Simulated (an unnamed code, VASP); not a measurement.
## Si in VASP and in the unnamed code

```
Si
1.0
     3.80147    0.00000    0.00000
    -1.90073    3.29217    0.00000
     0.00000    0.00000    6.29005
Si
4
Direct
  0.33333 0.66667 0.00007
  0.66667 0.33333 0.50007
  0.33333 0.66667 0.37393
  0.66667 0.33333 0.87393
```

Alike in both runs: functional LDA; k mesh 12 × 12 × 6; occupations gaussian, width 0.02 eV; no spin polarisation.

The unnamed code relaxed the structure, and its values are those at the end. VASP's run is a single point on that final structure, the one shown.

|  | VASP | unnamed code |
| --- | --- | --- |
| version | VASP 6.6.1 | unnamed code |
| potentials or method | VASP PAW LDA potentials, release 64 (Si) | scalar-relativistic, plane waves, PAW |
| plane-wave cutoff (eV) | 500 | 420 |
| valence electrons in the cell | 16 | 16 |

```csv
,VASP,unnamed code,unnamed code less VASP
gap on the k mesh at the Fermi level (eV),0.27,0.27,+0.004
least direct gap on the mesh (eV),1.00,0.99,-0.007
pressure (GPa),0.1,0.0,-0.06
```

The unnamed code warns that its potentials were made for another functional, while VASP's fit it. LDA's correlation is that of Perdew and Zunger in VASP and of Perdew and Wang (1992) in the unnamed code.

Cost of the runs:

- unnamed code: 8.4 s of wall time on 2 threads of an AMD EPYC 7R43 (Zen 3), started by `dft run input.yaml --threads 2 --pin off --max-ram 5120MiB --backend cpu --events-out ev --progress --plain --runs-dir out`.

Each time is that of a single run on a host shared with other jobs, which can slow it. The unnamed code's time covers its whole relaxation, of 4 steps. The unnamed code was a development build.
